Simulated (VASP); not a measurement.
Here is a VASP 6.6.1 calculation.

Contents of INCAR:

```
SYSTEM = LiNbO3
  ALGO = Normal
  EDIFF = 1E-6
  ENCUT = 520
  GGA = PE
  ISIF = 2
  ISMEAR = 0
  IVDW = 12
  LASPH = .TRUE.
  LCHARG = .FALSE.
  LREAL = .FALSE.
  LWAVE = .FALSE.
  NBANDS = 45
  NELM = 60
  PREC = Accurate
  SIGMA = 0.1
```

The input KPOINTS:

```
k-points
0
G
  6 6 6
  0 0 0
```

POSCAR

```
LiNbO3
1.0
    2.6006700470      1.5014975517      4.7171030995
   -2.6006700470      1.5014975517      4.7171030995
    0.0000000000     -3.0029951034      4.7171030995
Li Nb O
2 2 6
Direct
    0.3569393881      0.3569393881      0.3569393881
    0.6430606119      0.6430606119      0.6430606119
    0.1435687237      0.1435687237      0.1435687237
    0.8564312763      0.8564312763      0.8564312763
    0.5618634424      0.9548861119      0.2185032660
    0.2185032660      0.5618634424      0.9548861119
    0.9548861119      0.2185032660      0.5618634424
    0.4381365576      0.0451138881      0.7814967340
    0.7814967340      0.4381365576      0.0451138881
    0.0451138881      0.7814967340      0.4381365576
```

Potentials or basis: VASP PAW PBE potentials, release 64 (Li_sv, Nb_sv, O).

The run is started by

```sh
$ cat potpaw_PBE.64/Li_sv/POTCAR potpaw_PBE.64/Nb_sv/POTCAR potpaw_PBE.64/O/POTCAR > POTCAR
$ mpirun -np 1 vasp_std > vasp.out
```

What does it give for the band gap on the k mesh?

3.95 eV, indirect (the least direct gap lies 1.6 meV higher).

Estimate the largest force.

0.029 eV/Å.

Forces on the atoms (eV/Å):
```
Li   0.000  0.000  0.008
Li   0.000  0.000 -0.008
Nb   0.000  0.000 -0.003
Nb   0.000  0.000  0.003
O    0.008 -0.016  0.023
O    0.010  0.015  0.023
O   -0.018  0.001  0.023
O   -0.008  0.016 -0.023
O   -0.010 -0.015 -0.023
O    0.018 -0.001 -0.023
```

 Expect the measured gap to be larger: semilocal functionals such as PBE lack the derivative discontinuity.

Timing: the PBE+D3(BJ) single point behind this (10 atoms in its input) took 4.7 min (wall time) on one MPI rank of Intel Xeon 6975P-C. The host was shared with other jobs.
